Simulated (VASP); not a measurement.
# InSb (F-43m) in VASP: a series of runs

InSb is run at these levels: r2SCAN, PBE; tasks: single point.

All numbers are computed with VASP 6.6.1; they aren't measurements. Logs are shortened: lines on timing, memory, paths and dates and some standing lists are left out, and cuts for length are marked.

**Experimental background.**

From “Electronic Structure and Epitaxy of CdTe Shells on InSb Nanowires”, 2021, arxiv:2111.05126, for a bulk crystal of InSb: band gap 0.24 eV.

The results are compared with them further down.

**1. The cell of the first run**

The structure is cubic, space group F-43m (No. 216). Conventional cell: a = 6.555 Å, b = 6.555 Å, c = 6.555 Å, α = 90.00°, β = 90.00°, γ = 90.00°. Within 3.7 Å of In (site symmetry -43m) lie 4 Sb at 2.84 Å. Sb (site symmetry -43m) has 4 In at 2.84 Å within 3.7 Å.

**2. Single point, r2SCAN**

Input file POSCAR:

```
InSb
1.0
    4.6351943698      0.0000000000      0.0000000000
   -2.3175971849      4.0141960757      0.0000000000
    2.3175971849     -1.3380653586      3.7846203549
In Sb
1 1
Direct
    0.0000000000      0.0000000000      0.0000000000
    0.7500000000      0.2500000000      0.7500000000
```

Input file INCAR.step1:

```
PREC = Accurate ; ENCUT = 520
ISMEAR = 0 ; SIGMA = 0.1
LREAL = False ; LASPH = True
NELM = 60 ; NBANDS = 16
GGA = PE ; ALGO = Normal
EDIFF = 1E-4 ; LWAVE = True
LCHARG = False
```

Input file INCAR.step2:

```
PREC = Accurate ; ENCUT = 520
EDIFF = 1E-7 ; ISMEAR = 0
SIGMA = 0.1 ; LREAL = False
LASPH = True ; NELM = 60
ALGO = Normal ; ISIF = 2
LWAVE = False ; LCHARG = False
METAGGA = R2SCAN ; LMIXTAU = True
NBANDS = 16 ; ISTART = 1
```

Input file KPOINTS:

```
Automatic mesh
0
Gamma
  9 9 9
```

Potentials or basis: VASP PAW PBE potentials, release 64 (In_d, Sb).

Run with:

```bash
$ cat potpaw_PBE.64/In_d/POTCAR potpaw_PBE.64/Sb/POTCAR > POTCAR
$ cp INCAR.step1 INCAR
$ mpirun -np 1 vasp_std > vasp.out
$ cp INCAR.step2 INCAR
$ mpirun -np 1 vasp_std > vasp.out
```

OUTCAR:

```text
PREC = Accurate
   ENCUT = 520
   EDIFF = 1E-7
   ISMEAR = 0
   LREAL = False
   LASPH = True
   NELM = 60
   ISIF = 2
   METAGGA = R2SCAN
   ISTART = 1

 ion  position               nearest neighbor table
   1  0.000  0.000  0.000-   2 2.84   2 2.84   2 2.84   2 2.84
   2  0.750  0.250  0.750-   1 2.84   1 2.84   1 2.84   1 2.84

  LATTYP: Found a face centered cubic cell.
 ALAT       =     6.5551547420

  Lattice vectors:

 A1 = (   2.3175971849,  -4.0141960757,   0.0000000000)
 A2 = (   4.6351943698,  -0.0000000000,   0.0000000000)
 A3 = (   2.3175971849,  -1.3380653586,   3.7846203549)

Analysis of symmetry for initial positions (statically):
=====================================================================
 Subroutine PRICEL returns:
 Original cell was already a primitive cell.

 Routine SETGRP: Setting up the symmetry group for a
 face centered cubic supercell.

 Subroutine GETGRP returns: Found 24 space group operations
 (whereof 24 operations were pure point group operations)
 out of a pool of 48 trial point group operations.

The static configuration has the point symmetry T_d .

Analysis of symmetry for dynamics (positions and initial velocities):
=====================================================================
 Subroutine PRICEL returns:
 Original cell was already a primitive cell.

 Routine SETGRP: Setting up the symmetry group for a
 face centered cubic supercell.

 Subroutine GETGRP returns: Found 24 space group operations
 (whereof 24 operations were pure point group operations)
 out of a pool of 48 trial point group operations.

The dynamic configuration has the point symmetry T_d .

 Subroutine INISYM returns: Found 24 space group operations
 (whereof 24 operations are pure point group operations),
 and found     1 'primitive' translations

----------------------------------------------------------------------------------------

                                     Primitive cell

  volume of cell :      70.4188

  direct lattice vectors                    reciprocal lattice vectors
     4.635194370  0.000000000  0.000000000     0.215740683  0.124557942 -0.088075765
    -2.317597185  4.014196076  0.000000000     0.000000000  0.249115883  0.088075765
     2.317597185 -1.338065359  3.784620355     0.000000000  0.000000000  0.264227295

  length of vectors
     4.635194370  4.635194370  4.635194370     0.264227295  0.264227295  0.264227295

  position of ions in fractional coordinates (direct lattice)
     0.000000000  0.000000000  0.000000000
     0.750000000  0.250000000  0.750000000

  ion indices of the primitive-cell ions
   primitive index   ion index
                 1           1
                 2           2

----------------------------------------------------------------------------------------

 KPOINTS: Automatic mesh

Automatic generation of k-mesh.
 Grid dimensions read from file:
 generate k-points for:    9    9    9

 Generating k-lattice:

  Cartesian coordinates                     Fractional coordinates (reciprocal lattice)
     0.023971187  0.013839771 -0.009786196     0.111111111  0.000000000 -0.000000000
     0.000000000  0.027679543  0.009786196     0.000000000  0.111111111 -0.000000000
     0.000000000  0.000000000  0.029358588     0.000000000  0.000000000  0.111111111

  Length of vectors
     0.029358588  0.029358588  0.029358588

  Shift w.r.t. Gamma in fractional coordinates (k-lattice)
     0.000000000  0.000000000  0.000000000

 Subroutine IBZKPT returns following result:
 ===========================================

 Found     35 irreducible k-points:

 Following reciprocal coordinates:
            Coordinates               Weight
  0.000000  0.000000  0.000000      1.000000
  0.111111  0.000000 -0.000000      8.000000
  0.222222  0.000000 -0.000000      8.000000
  0.333333  0.000000 -0.000000      8.000000
  0.444444  0.000000 -0.000000      8.000000
  0.111111  0.111111 -0.000000     12.000000
[... 16 lines left out ...]
 -0.333333  0.333333  0.000000      6.000000
  0.444444  0.444444 -0.000000     12.000000
 [... further k-points ...]
   k-points           NKPTS =     35   k-points in BZ     NKDIM =     35   number of bands    NBANDS=     16
   number of dos      NEDOS =    301   number of ions     NIONS =      2
   total plane-waves  NPLWV =  46656
   dimension x,y,z NGX =    36 NGY =   36 NGZ =   36
   dimension x,y,z NGXF=    72 NGYF=   72 NGZF=   72
   ions per type =               1   1
   NGX,Y,Z   is equivalent  to a cutoff of  12.91, 12.91, 12.91 a.u.
   NGXF,Y,Z  is equivalent  to a cutoff of  25.82, 25.82, 25.82 a.u.
 SYSTEM =  unknown system
   PREC   = accura    normal or accurate (medium, high low for compatibility)
   ISTART =      1    job   : 0-new  1-cont  2-samecut
   ICHARG =      0    charge: 1-file 2-atom 10-const
   ISPIN  =      1    spin polarized calculation?
   LNONCOLLINEAR =      F non collinear calculations
   LSORBIT =      F    spin-orbit coupling
   LASPH  =      T    aspherical Exc in radial PAW
   ENCUT  =  520.0 eV  38.22 Ry    6.18 a.u.   8.62  8.62  8.62*2*pi/ulx,y,z
   NELM   =     60;   NELMIN=  2; NELMDL=  0     # of ELM steps
   EDIFF  = 0.1E-06   stopping-criterion for ELM
   LREAL  =      F    real-space projection
   EDIFFG = 0.1E-05   stopping-criterion for IOM
   NSW    =      0    number of steps for IOM
   IBRION =     -1    ionic relax: 0-MD 1-quasi-New 2-CG
   NFREE  =      0    steps in history (QN), initial steepest desc. (CG)
   ISIF   =      2    stress and relaxation
   ISYM   =      2    0-nonsym 1-usesym 2-fastsym
   POTIM  = 0.5000    time-step for ionic-motion
   TEBEG  =    0.0;   TEEND  =   0.0 temperature during run
   PSTRESS=    0.0 pullay stress
   NELECT =      18.0000    total number of electrons
   NUPDOWN=      -1.0000    fix difference up-down
   EMIN   =  10.00;   EMAX   =-10.00  energy-range for DOS
   EFERMI =   0.00;   METHOD = LEGACY
   ISMEAR =     0;   SIGMA  =   0.10  broadening in eV -4-tet -1-fermi 0-gaus
   EFERMI_NEDOS =   21; number of points for ismear=-14 and -15
   IALGO  =     38    algorithm
   IMIX   =      4    mixing-type and parameters
     AMIX     =   0.40;   BMIX     =  1.00
     AMIX_MAG =   1.60;   BMIX_MAG =  1.00
  volume/ion in A,a.u.               =      35.21       237.60
  Fermi-wavevector in a.u.,A,eV,Ry     =   1.038969  1.963367 14.686907  1.079457
  Thomas-Fermi vector in A             =   2.173478
   LORBIT       =      0    0 simple, 1 ext, 2 COOP (PROOUT), +10 PAW based schemes
   METAGGA = R2SCAN    functional components
   LHFCALC =     F    Hartree Fock is set to
   AEXX    =    0.0000 exact exchange contribution
   IVDW    =     0    specifies the selected vdW correction
   LEPSILON=     F    determine dielectric tensor
   LRPA    =     F    only Hartree local field effects (RPA)
 non-spin polarized calculation
 Gauss-broadening in eV      SIGMA  =   0.10
  energy-cutoff  :      520.00
  volume of cell :       70.42
 maximum number of plane-waves:      1917
   NGX = 17   NGY = 17   NGZ = 17

 number of electron      17.9999999 magnetization

 Free energy of the ion-electron system (eV)
  ---------------------------------------------------
  ext. energy  EPLUGINS =         0.00000000
  ---------------------------------------------------
  free energy    TOTEN  =       -48.76680798 eV

  energy without entropy =      -48.76655484  energy(sigma->0) =      -48.76668141

 E-fermi :   4.6098     XC(G=0):  -9.0859

 val. band max:        4.5786925487   @ k =   0.0000   0.0000   0.0000
 cond. band min:       5.3399933541   @ k =   0.4444   0.0000  -0.0000
 fundamental gap:      0.7613008054
 Fermi energy:         4.6097602912

 k-point     1 :       0.0000    0.0000    0.0000
  band No.  band energies     occupation
      1     -10.4699      2.00000
      2     -10.4699      2.00000
      3     -10.4699      2.00000
      4     -10.3784      2.00000
      5     -10.3784      2.00000
      6      -6.3408      2.00000
[... 8 lines left out ...]
     15      13.1878      0.00000
     16      13.1878      0.00000

 k-point     2 :       0.1111    0.0000   -0.0000
  band No.  band energies     occupation
      1     -10.4752      2.00000
      2     -10.4674      2.00000
      3     -10.4674      2.00000
      4     -10.3785      2.00000
      5     -10.3785      2.00000
      6      -6.2280      2.00000
[... 8 lines left out ...]
     15      12.5239      0.00000
     16      12.5239      0.00000

 k-point     3 :       0.2222    0.0000   -0.0000
  band No.  band energies     occupation
      1     -10.4885      2.00000
      2     -10.4614      2.00000
      3     -10.4614      2.00000
      4     -10.3786      2.00000
      5     -10.3786      2.00000
      6      -5.9066      2.00000
[... 8 lines left out ...]
     15      12.1956      0.00000
     16      12.1956      0.00000

 k-point     4 :       0.3333    0.0000   -0.0000
  band No.  band energies     occupation
      1     -10.5033      2.00000
      2     -10.4553      2.00000
      3     -10.4553      2.00000
      4     -10.3780      2.00000
      5     -10.3780      2.00000
      6      -5.4471      2.00000
[... 8 lines left out ...]
     15      12.6936      0.00000
     16      12.6936      0.00000

 k-point     5 :       0.4444    0.0000   -0.0000
  band No.  band energies     occupation
      1     -10.5128      2.00000
      2     -10.4517      2.00000
      3     -10.4517      2.00000
      4     -10.3771      2.00000
      5     -10.3771      2.00000
      6      -5.0467      2.00000
[... 8 lines left out ...]
     15      13.8211      0.00000
     16      13.8211      0.00000

 k-point     6 :       0.1111    0.1111   -0.0000
  band No.  band energies     occupation
      1     -10.4842      2.00000
      2     -10.4647      2.00000
      3     -10.4616      2.00000
      4     -10.3798      2.00000
      5     -10.3776      2.00000
      6      -6.0448      2.00000
[... 8 lines left out ...]
     15      12.0819      0.00000
     16      12.3998      0.00000

 k-point     7 :       0.2222    0.1111   -0.0000
  band No.  band energies     occupation
      1     -10.4979      2.00000
      2     -10.4584      2.00000
      3     -10.4551      2.00000
      4     -10.3803      2.00000
      5     -10.3772      2.00000
      6      -5.6714      2.00000
[... 8 lines left out ...]
     15      12.3793      0.00000
     16      13.3011      0.00000

 k-point     8 :       0.3333    0.1111   -0.0000
  band No.  band energies     occupation
      1     -10.5105      2.00000
      2     -10.4521      2.00000
      3     -10.4507      2.00000
      4     -10.3792      2.00000
      5     -10.3773      2.00000
      6      -5.2076      2.00000
[... 8 lines left out ...]
     15      12.3656      0.00000
     16      14.3728      0.00000

 k-point     9 :       0.4444    0.1111   -0.0000
  band No.  band energies     occupation
      1     -10.5168      2.00000
      2     -10.4492      2.00000
      3     -10.4486      2.00000
      4     -10.3783      2.00000
      5     -10.3772      2.00000
      6      -4.9096      2.00000
[... 8 lines left out ...]
     15      13.5765      0.00000
     16      13.6083      0.00000
[... 172 lines left out ...]
 k-point    19 :      -0.2222    0.2222    0.0000
  band No.  band energies     occupation
      1     -10.5033      2.00000
      2     -10.4527      2.00000
      3     -10.4527      2.00000
      4     -10.3848      2.00000
      5     -10.3746      2.00000
      6      -5.7560      2.00000
[... 8 lines left out ...]
     15      13.2847      0.00000
     16      13.7075      0.00000

 k-point    20 :       0.3333    0.3333   -0.0000
  band No.  band energies     occupation
      1     -10.5291      2.00000
      2     -10.4407      2.00000
      3     -10.4375      2.00000
      4     -10.3849      2.00000
      5     -10.3763      2.00000
      6      -4.5377      2.00000
[... 8 lines left out ...]
     15      12.7382      0.00000
     16      16.0561      0.00000

 k-point    21 :       0.4444    0.3333   -0.0000
  band No.  band energies     occupation
      1     -10.5355      2.00000
      2     -10.4362      2.00000
      3     -10.4333      2.00000
      4     -10.3897      2.00000
      5     -10.3731      2.00000
      6      -4.4744      2.00000
[... 8 lines left out ...]
     15      13.9072      0.00000
     16      15.7989      0.00000

 k-point    22 :      -0.4444    0.3333    0.0000
  band No.  band energies     occupation
      1     -10.5358      2.00000
      2     -10.4346      2.00000
      3     -10.4336      2.00000
      4     -10.3922      2.00000
      5     -10.3712      2.00000
      6      -4.7388      2.00000
[... 8 lines left out ...]
     15      14.8889      0.00000
     16      15.1380      0.00000

 k-point    23 :      -0.3333    0.3333    0.0000
  band No.  band energies     occupation
      1     -10.5283      2.00000
      2     -10.4383      2.00000
      3     -10.4383      2.00000
      4     -10.3911      2.00000
      5     -10.3716      2.00000
      6      -5.1103      2.00000
[... 8 lines left out ...]
     15      14.3321      0.00000
     16      15.1656      0.00000

 k-point    24 :       0.4444    0.4444   -0.0000
  band No.  band energies     occupation
      1     -10.5435      2.00000
      2     -10.4298      2.00000
      3     -10.4286      2.00000
      4     -10.3945      2.00000
      5     -10.3704      2.00000
      6      -4.3702      2.00000
[... 8 lines left out ...]
     15      14.5902      0.00000
     16      15.4324      0.00000

 [... further k-points ...]

------------------------ aborting loop because EDIFF is reached ----------------------------------------

  FORCE on cell =-STRESS in cart. coord.  units (eV):
  Direction    XX          YY          ZZ          XY          YZ          ZX
  --------------------------------------------------------------------------------------
  -------------------------------------------------------------------------------------
  Total        0.0122412      0.0122412      0.0122412     -0.0000000     -0.0000000     -0.0000000
  in kB        0.2785140      0.2785140      0.2785140     -0.0000000     -0.0000000     -0.0000000
  external PRESSURE =       0.2785140 kB  Pullay stress =       0.0000000 kB

 VOLUME and BASIS-vectors are now :
 -----------------------------------------------------------------------------
  energy-cutoff  :      520.00
  volume of cell :       70.42
      direct lattice vectors                 reciprocal lattice vectors
     4.635194370  0.000000000  0.000000000     0.215740683  0.124557942 -0.088075765
    -2.317597185  4.014196076  0.000000000     0.000000000  0.249115883  0.088075765
     2.317597185 -1.338065359  3.784620355     0.000000000  0.000000000  0.264227295

 POSITION                                       TOTAL-FORCE (eV/Angst)
 -----------------------------------------------------------------------------------
      0.00000      0.00000      0.00000         0.000000     -0.000000      0.000000
      4.63519     -0.00000      2.83847        -0.000000      0.000000     -0.000000
 -----------------------------------------------------------------------------------
    total drift:                                0.000002     -0.000001      0.000001

  FREE ENERGIE OF THE ION-ELECTRON SYSTEM (eV)
  ---------------------------------------------------
  free  energy   TOTEN  =       -48.7668079795 eV

  energy  without entropy=      -48.7665548406  energy(sigma->0) =      -48.76668141
```

Wall time 77 s (1 thread of Intel Xeon 6975P-C (Granite Rapids), shared host); peak memory 0.23 GiB.

Results:

| Quantity | Value |
| --- | --- |
| Free energy | -48.7668 eV |
| Pressure | 0.0 GPa |
| Band gap on the k mesh | 0.02 eV |

Levels at points of the mesh, in eV from the valence-band top:
| k point | band 7 | band 8 | band 9 | band 10 | band 11 | band 12 |
| --- | --- | --- | --- | --- | --- | --- |
| (0.00, 0.00, 0.00) | 0.00 | 0.00 | 0.00 | 0.02 | 3.22 | 3.22 |

Caveat: the smearing spreads over this small gap; semilocal functionals underestimate gaps, and a narrow one can read as zero; the PAW data sets were made with another functional, which shifts forces and pressure a little; spin-orbit coupling is left out, which moves the levels of the heavy elements.

**3. Single point, r2SCAN**

Input file POSCAR:

```
InSb
1.0
    0.0000000000      3.2775773710      3.2775773710
    3.2775773710      0.0000000000      3.2775773710
    3.2775773710      3.2775773710      0.0000000000
In Sb
1 1
Direct
    0.0000000000      0.0000000000      0.0000000000
    0.7500000000      0.7500000000      0.7500000000
```

Input file INCAR.step1:

```
SYSTEM = InSb
PREC = Accurate ; ENCUT = 520
ISMEAR = 0 ; SIGMA = 0.01
LREAL = .FALSE. ; LASPH = .TRUE.
NELM = 80 ; NBANDS = 16
GGA = PE ; ALGO = Normal
EDIFF = 1E-4 ; LWAVE = .TRUE.
LCHARG = .FALSE.
```

Input file INCAR.step2:

```
SYSTEM = InSb
PREC = Accurate ; ENCUT = 520
EDIFF = 1E-6 ; ISMEAR = 0
SIGMA = 0.01 ; LREAL = .FALSE.
LASPH = .TRUE. ; NELM = 80
ALGO = Normal ; ISIF = 2
LWAVE = .FALSE. ; LCHARG = .TRUE.
METAGGA = R2SCAN ; LMIXTAU = .TRUE.
LELF = .TRUE. ; LVHAR = .TRUE.
NBANDS = 16 ; ISTART = 1
```

Input file KPOINTS:

```
regular mesh
0
G
  10 10 10
  0 0 0
```

Potentials or basis: VASP PAW PBE potentials, release 64 (In_d, Sb).

Run with:

```bash
$ cat potpaw_PBE.64/In_d/POTCAR potpaw_PBE.64/Sb/POTCAR > POTCAR
$ cp INCAR.step1 INCAR
$ mpirun -np 1 vasp_std > vasp.out
$ cp INCAR.step2 INCAR
$ mpirun -np 1 vasp_std > vasp.out
```

OUTCAR:

```text
SYSTEM = InSb
   PREC = Accurate
   ENCUT = 520
   EDIFF = 1E-6
   ISMEAR = 0
   LREAL = .FALSE.
   LASPH = .TRUE.
   NELM = 80
   ISIF = 2
   METAGGA = R2SCAN
   ISTART = 1

 ion  position               nearest neighbor table
   1  0.000  0.000  0.000-   2 2.84   2 2.84   2 2.84   2 2.84
   2  0.750  0.750  0.750-   1 2.84   1 2.84   1 2.84   1 2.84

  LATTYP: Found a face centered cubic cell.
 ALAT       =     6.5551547420

  Lattice vectors:

[... 641 lines left out ...]
 [... further k-points ...]

------------------------ aborting loop because EDIFF is reached ----------------------------------------

  FORCE on cell =-STRESS in cart. coord.  units (eV):
  Direction    XX          YY          ZZ          XY          YZ          ZX
  --------------------------------------------------------------------------------------
  -------------------------------------------------------------------------------------
  Total       -0.0048827     -0.0048827     -0.0048827      0.0000000      0.0000000     -0.0000000
  in kB       -0.1110910     -0.1110910     -0.1110910      0.0000000      0.0000000     -0.0000000
  external PRESSURE =      -0.1110910 kB  Pullay stress =       0.0000000 kB

 VOLUME and BASIS-vectors are now :
 -----------------------------------------------------------------------------
  energy-cutoff  :      520.00
  volume of cell :       70.42
      direct lattice vectors                 reciprocal lattice vectors
     0.000000000  3.277577371  3.277577371    -0.152551700  0.152551700  0.152551700
     3.277577371  0.000000000  3.277577371     0.152551700 -0.152551700  0.152551700
     3.277577371  3.277577371  0.000000000     0.152551700  0.152551700 -0.152551700

 POSITION                                       TOTAL-FORCE (eV/Angst)
 -----------------------------------------------------------------------------------
      0.00000      0.00000      0.00000        -0.000000     -0.000000     -0.000000
      4.91637      4.91637      4.91637         0.000000      0.000000      0.000000
 -----------------------------------------------------------------------------------
    total drift:                                0.000001      0.000001      0.000001

  FREE ENERGIE OF THE ION-ELECTRON SYSTEM (eV)
  ---------------------------------------------------
  free  energy   TOTEN  =       -48.7676956348 eV

  energy  without entropy=      -48.7676914706  energy(sigma->0) =      -48.76769355
```

It took 70 s on 1 thread of Intel Xeon 6975P-C (Granite Rapids), shared host; peak memory 0.24 GiB.

Results:

- Free energy: -48.7677 eV
- Pressure: 0.0 GPa
- Band gap on the k mesh: 0.02 eV

Caveat: semilocal functionals underestimate gaps, and a narrow one can read as zero; the PAW data sets were made with another functional, which shifts forces and pressure a little; spin-orbit coupling is left out, which moves the levels of the heavy elements.

[end of part 1 of 2]

The gap in the log of VASP goes by the Fermi energy; the results here count the filled bands.